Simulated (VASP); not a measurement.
A run of VASP 6.6.1:

File POSCAR:

```
CdTe
1.0
   -0.1183603717      3.2599933980      3.2599933980
    3.2599933980     -0.1183603717      3.2599933980
    3.2599933980      3.2599933980     -0.1183603717
Cd Te
1 1
Direct
   -0.0034346422     -0.0034346422     -0.0034346422
    0.2534346422      0.2534346422      0.2534346422
```

The input INCAR.step1:

```
SYSTEM = CdTe
PREC     = Accurate       ! precision mode
ENCUT    = 520            ! plane-wave cutoff, eV
EDIFF    = 1E-5           ! SCF threshold, eV
ISMEAR   = 0              ! smearing method
SIGMA    = 0.01           ! smearing width, eV
LREAL    = .FALSE.        ! projectors in reciprocal space
LASPH    = .TRUE.         ! aspherical terms in the spheres
NELM     = 100            ! most SCF steps
ALGO     = Normal         ! electronic algorithm
ISIF     = 2              ! what is computed and relaxed
LWAVE    = .TRUE.         ! write WAVECAR
LCHARG   = .FALSE.        ! write CHGCAR
GGA      = PE             ! functional
NBANDS   = 16             ! bands
```

File INCAR.step2:

```
SYSTEM = CdTe
PREC     = Accurate       ! precision mode
ENCUT    = 520            ! plane-wave cutoff, eV
EDIFF    = 1E-7           ! SCF threshold, eV
ISMEAR   = 0              ! smearing method
SIGMA    = 0.01           ! smearing width, eV
LREAL    = .FALSE.        ! projectors in reciprocal space
LASPH    = .TRUE.         ! aspherical terms in the spheres
NELM     = 100            ! most SCF steps
ALGO     = Normal         ! electronic algorithm
ISIF     = 2              ! what is computed and relaxed
LWAVE    = .FALSE.        ! write WAVECAR
LCHARG   = .FALSE.        ! write CHGCAR
GGA      = PE             ! functional
LHFCALC  = .TRUE.         ! exact exchange
HFSCREEN = 0.2079         ! screening, 1/A
PRECFOCK = Normal       
ISTART   = 1            
NBANDS   = 16             ! bands
```

Contents of KPOINTS:

```
regular mesh
0
G
  4 4 4
  0 0 0
```

Potentials or basis: VASP PAW PBE potentials, release 64 (Cd, Te).

Launch:

```console
$ cat potpaw_PBE.64/Cd/POTCAR potpaw_PBE.64/Te/POTCAR > POTCAR
$ cp INCAR.step1 INCAR
$ mpirun -np 1 vasp_std > vasp.out
$ cp INCAR.step2 INCAR
$ mpirun -np 1 vasp_std > vasp.out
```

Hardware: 1 thread of Oxide Virtual Turin-like Processor, with other jobs on the host.

How long does it take, and how much memory?

Wall time 35 min on 1 thread of Oxide Virtual Turin-like Processor (shared host), peak memory 0.28 GiB. Counts: k points 13.
